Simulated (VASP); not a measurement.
Te2W, 3 atoms in the cell. The cell holds a slab with vacuum, 3 atoms: a = 3.730 Å, b = 3.730 Å, c = 32.000 Å, α = 90.00°, β = 90.00°, γ = 120.00°. 

```yaml
Program: VASP 6.6.1
Task: single point
Functional: PBE
Dispersion: D3(BJ)
Potentials_or_basis: VASP PAW PBE potentials, release 64 (W_sv, Te)
Cutoff: 400 eV
k_mesh: 15 × 15 × 1
Occupations: gaussian, width 0.1 eV
Spin: no spin polarisation
Dipole_correction: yes
Further_INCAR_settings: ALGO = Normal; EDIFF = 1e-06; NBANDS = 20; NELMDL = -8
```

Potentials or basis: VASP PAW PBE potentials, release 64 (W_sv, Te).

Run with:

```bash
$ cat potpaw_PBE.64/W_sv/POTCAR potpaw_PBE.64/Te/POTCAR > POTCAR
$ mpirun -np 1 vasp_std > vasp.out
```

Hardware: 1 thread of Intel Xeon 8259CL (shared host).

Question: Estimate the wall time of this run.

Answer: Run time: 6.5 min on 1 thread of Intel Xeon 8259CL, with other jobs on the host, peak memory 0.41 GiB. Counts: scf iterations 26, k points 27.
